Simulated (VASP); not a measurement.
# InPIr (P6_3/mmc) in VASP: single point with PBE

Aim: the single point of InPIr with PBE.

All numbers are computed with VASP 6.6.1; they aren't measurements. Logs are shortened: lines on timing, memory, paths and dates and some standing lists are left out, and cuts for length are marked.

### Step 1. The cell of the first run

It takes space group P6_3/mmc (No. 194, hexagonal). Conventional cell: a = 4.492 Å, b = 4.492 Å, c = 6.201 Å, α = 90.00°, β = 90.00°, γ = 120.00°. In (site symmetry -6m2) has 5 P at 2.59 to 3.10 Å and 6 Ir at 3.02 Å within 3.4 Å. Within 3.4 Å of P (site symmetry -6m2) lie 5 In at 2.59 to 3.10 Å and 6 Ir at 3.02 Å. Ir (site symmetry -3m) has 6 In at 3.02 Å and 6 P at 3.02 Å and 2 Ir at 3.10 Å within 4.0 Å.

The cell was generated, and may not be a known phase.

### Step 2. Single point, PBE

Input file INCAR:

```
  ALGO = Normal
  EDIFF = 1E-6
  ENCUT = 520
  GGA = PE
  ISIF = 2
  ISMEAR = 0
  LASPH = T
  LCHARG = T
  LELF = T
  LREAL = F
  LVHAR = T
  LWAVE = F
  NBANDS = 36
  NELM = 80
  PREC = Accurate
  SIGMA = 0.1
```

Input file KPOINTS:

```
k-points
0
Gamma
  6 6 4
```

Input file POSCAR:

```
InPIr
1.0
    4.4917109200      0.0000000000      0.0000000000
   -2.2458554600      3.8899357600      0.0000000000
    0.0000000000      0.0000000000      6.2007313200
In P Ir
2 2 2
Direct
    0.6666666700      0.3333333300      0.7500000000
    0.3333333300      0.6666666700      0.2500000000
    0.6666666700      0.3333333300      0.2500000000
    0.3333333300      0.6666666700      0.7500000000
    0.0000000000      0.0000000000      0.5000000000
    0.0000000000      0.0000000000      0.0000000000
```

Potentials or basis: VASP PAW PBE potentials, release 64 (In_d, P, Ir).

On the command line:

```bash
> cat potpaw_PBE.64/In_d/POTCAR potpaw_PBE.64/P/POTCAR potpaw_PBE.64/Ir/POTCAR > POTCAR
> mpirun -np 1 vasp_std > vasp.out
```

OUTCAR:

```text
EDIFF = 1E-6
   ENCUT = 520
   GGA = PE
   ISIF = 2
   ISMEAR = 0
   LASPH = T
   LREAL = F
   NELM = 80
   PREC = Accurate

 ion  position               nearest neighbor table
   1  0.667  0.333  0.750-   4 2.59   4 2.59   4 2.59   6 3.02   5 3.02   5 3.02   6 3.02   5 3.02
                             6 3.02   3 3.10   3 3.10
   2  0.333  0.667  0.250-   3 2.59   3 2.59   3 2.59   6 3.02   5 3.02   6 3.02   5 3.02   6 3.02
                             5 3.02   4 3.10   4 3.10
   3  0.667  0.333  0.250-   2 2.59   2 2.59   2 2.59   6 3.02   5 3.02   5 3.02   6 3.02   5 3.02
                             6 3.02   1 3.10   1 3.10
   4  0.333  0.667  0.750-   1 2.59   1 2.59   1 2.59   6 3.02   5 3.02   6 3.02   5 3.02   6 3.02
                             5 3.02   2 3.10   2 3.10
   5  0.000  0.000  0.500-   1 3.02   2 3.02   3 3.02   4 3.02   2 3.02   4 3.02   1 3.02   3 3.02
                             1 3.02   3 3.02   2 3.02   4 3.02   6 3.10   6 3.10
   6  0.000  0.000  0.000-   1 3.02   2 3.02   3 3.02   4 3.02   2 3.02   4 3.02   1 3.02   3 3.02
                             1 3.02   3 3.02   2 3.02   4 3.02   5 3.10   5 3.10

  LATTYP: Found a hexagonal cell.
 ALAT       =     4.4917109200
 C/A-ratio  =     1.3804831679

  Lattice vectors:

 A1 = (   4.4917109200,   0.0000000000,   0.0000000000)
 A2 = (  -2.2458554600,   3.8899357600,   0.0000000000)
 A3 = (   0.0000000000,   0.0000000000,   6.2007313200)

Analysis of symmetry for initial positions (statically):
=====================================================================
 Subroutine PRICEL returns:
 Original cell was already a primitive cell.

 Routine SETGRP: Setting up the symmetry group for a
 hexagonal supercell.

 Subroutine GETGRP returns: Found 24 space group operations
 (whereof 12 operations were pure point group operations)
 out of a pool of 24 trial point group operations.

The static configuration has the point symmetry D_3d.
 The point group associated with its full space group is D_6h.

Analysis of symmetry for dynamics (positions and initial velocities):
=====================================================================
 Subroutine PRICEL returns:
 Original cell was already a primitive cell.

 Routine SETGRP: Setting up the symmetry group for a
 hexagonal supercell.

 Subroutine GETGRP returns: Found 24 space group operations
 (whereof 12 operations were pure point group operations)
 out of a pool of 24 trial point group operations.

The dynamic configuration has the point symmetry D_3d.
 The point group associated with its full space group is D_6h.

[... 105 lines left out ...]
   NSW    =      0    number of steps for IOM
   IBRION =     -1    ionic relax: 0-MD 1-quasi-New 2-CG
   NFREE  =      0    steps in history (QN), initial steepest desc. (CG)
   ISIF   =      2    stress and relaxation
   ISYM   =      2    0-nonsym 1-usesym 2-fastsym
   POTIM  = 0.5000    time-step for ionic-motion
   TEBEG  =    0.0;   TEEND  =   0.0 temperature during run
   PSTRESS=    0.0 pullay stress
   NELECT =      54.0000    total number of electrons
   NUPDOWN=      -1.0000    fix difference up-down
   EMIN   =  10.00;   EMAX   =-10.00  energy-range for DOS
   EFERMI =   0.00;   METHOD = LEGACY
   ISMEAR =     0;   SIGMA  =   0.10  broadening in eV -4-tet -1-fermi 0-gaus
   EFERMI_NEDOS =   21; number of points for ismear=-14 and -15
   IALGO  =     38    algorithm
   IMIX   =      4    mixing-type and parameters
     AMIX     =   0.40;   BMIX     =  1.00
     AMIX_MAG =   1.60;   BMIX_MAG =  1.00
  volume/ion in A,a.u.               =      18.06       121.85
  Fermi-wavevector in a.u.,A,eV,Ry     =   1.297997  2.452859 22.923046  1.684796
  Thomas-Fermi vector in A             =   2.429354
   LORBIT       =      0    0 simple, 1 ext, 2 COOP (PROOUT), +10 PAW based schemes
   GGA     = PE    functional components
   LHFCALC =     F    Hartree Fock is set to
   AEXX    =    0.0000 exact exchange contribution
   IVDW    =     0    specifies the selected vdW correction
   LEPSILON=     F    determine dielectric tensor
   LRPA    =     F    only Hartree local field effects (RPA)
 non-spin polarized calculation
 Gauss-broadening in eV      SIGMA  =   0.10
  energy-cutoff  :      520.00
  volume of cell :      108.34
 maximum number of plane-waves:      2945
 NGX is ok and might be reduce to    36

 number of electron      53.9999988 magnetization

 Free energy of the ion-electron system (eV)
  ---------------------------------------------------
  ext. energy  EPLUGINS =         0.00000000
  ---------------------------------------------------
  free energy    TOTEN  =       -29.74938276 eV

  energy without entropy =      -29.72873907  energy(sigma->0) =      -29.73906092

 E-fermi :   8.6683     XC(G=0): -11.7007

 val. band max:        8.6066393579   @ k =   0.1667   0.1667   0.0000
 cond. band min:       8.7092120275   @ k =   0.1667   0.0000   0.5000
 fundamental gap:      0.1025726696
 Fermi energy:         8.6682501266

 k-point     1 :       0.0000    0.0000    0.0000
  band No.  band energies     occupation
      1      -6.3204      2.00000
      2      -6.1825      2.00000
      3      -6.1825      2.00000
      4      -6.1658      2.00000
      5      -6.1658      2.00000
      6      -6.1396      2.00000
[... 808 lines left out ...]
     35      14.1890      0.00000
     36      14.1890      0.00000

------------------------ aborting loop because EDIFF is reached ----------------------------------------

  FORCE on cell =-STRESS in cart. coord.  units (eV):
  Direction    XX          YY          ZZ          XY          YZ          ZX
  --------------------------------------------------------------------------------------
  -------------------------------------------------------------------------------------
  Total       -0.2661954     -0.2661954     -9.0091903      0.0000000      0.0000000     -0.0000000
  in kB       -3.9365341     -3.9365341   -133.2291333      0.0000000      0.0000000     -0.0000000
  external PRESSURE =     -47.0340672 kB  Pullay stress =       0.0000000 kB

 VOLUME and BASIS-vectors are now :
 -----------------------------------------------------------------------------
  energy-cutoff  :      520.00
  volume of cell :      108.34
      direct lattice vectors                 reciprocal lattice vectors
     4.491710920  0.000000000  0.000000000     0.222632315  0.128536827  0.000000000
    -2.245855460  3.889935760  0.000000000     0.000000000  0.257073654  0.000000000
     0.000000000  0.000000000  6.200731320     0.000000000  0.000000000  0.161271300

 POSITION                                       TOTAL-FORCE (eV/Angst)
 -----------------------------------------------------------------------------------
      2.24586      1.29665      4.65055        -0.000000      0.000000      0.000000
     -0.00000      2.59329      1.55018         0.000000     -0.000000      0.000000
      2.24586      1.29665      1.55018         0.000000      0.000000      0.000000
     -0.00000      2.59329      4.65055        -0.000000     -0.000000      0.000000
      0.00000      0.00000      3.10037        -0.000000      0.000000      0.000000
      0.00000      0.00000      0.00000        -0.000000      0.000000      0.000000
 -----------------------------------------------------------------------------------
    total drift:                               -0.000001      0.000001      0.000000

  FREE ENERGIE OF THE ION-ELECTRON SYSTEM (eV)
  ---------------------------------------------------
  free  energy   TOTEN  =       -29.7493827571 eV

  energy  without entropy=      -29.7287390745  energy(sigma->0) =      -29.73906092
```

OSZICAR:

```text
N       E                     dE             d eps       ncg     rms          rms(c)
DAV:   1     0.557889795021E+03    0.55789E+03   -0.23811E+04  1520   0.181E+03
DAV:   2     0.385919157074E+02   -0.51930E+03   -0.50070E+03  1512   0.492E+02
DAV:   3    -0.263396782480E+02   -0.64932E+02   -0.61620E+02  1708   0.182E+02
DAV:   4    -0.304014678770E+02   -0.40618E+01   -0.39467E+01  1932   0.438E+01
DAV:   5    -0.305502217086E+02   -0.14875E+00   -0.14838E+00  2232   0.861E+00    0.130E+01
DAV:   6    -0.301559394217E+02    0.39428E+00   -0.43703E+00  2124   0.184E+01    0.719E+00
DAV:   7    -0.298242967505E+02    0.33164E+00   -0.17721E+00  2052   0.107E+01    0.431E+00
DAV:   8    -0.297516552116E+02    0.72642E-01   -0.22988E-01  2000   0.396E+00    0.765E-01
DAV:   9    -0.297496706086E+02    0.19846E-02   -0.26678E-02  2200   0.150E+00    0.459E-01
DAV:  10    -0.297494545438E+02    0.21606E-03   -0.29621E-03  1972   0.560E-01    0.989E-02
DAV:  11    -0.297493777564E+02    0.76787E-04   -0.38981E-04  2140   0.241E-01    0.339E-02
DAV:  12    -0.297493828681E+02   -0.51117E-05   -0.29173E-05  2264   0.373E-02    0.132E-02
DAV:  13    -0.297493827571E+02    0.11098E-06   -0.15035E-06  1096   0.138E-02
   1 F= -.29749383E+02 E0= -.29739061E+02  d E =-.206437E-01
```

Run time: 3 min. Hardware: 1 thread of Oxide Virtual Turin-like, shared host; peak memory 0.24 GiB.

What came out:

| Item | Value |
| --- | --- |
| Free energy | -29.7494 eV |
| Pressure | -4.7 GPa |
| Band gap on the k mesh | zero (bands 27 and 28 overlap by 1.41 eV) |

Stress tensor (GPa, compression positive):
```
 -0.39   0.00   0.00
  0.00  -0.39   0.00
  0.00   0.00 -13.32
```

Caveat: the stress differs along the axes, from -13 to -0 GPa; spin-orbit coupling is left out, which moves the levels of the heavy elements.

The gap in the log of VASP goes by the Fermi energy; the results here count the filled bands.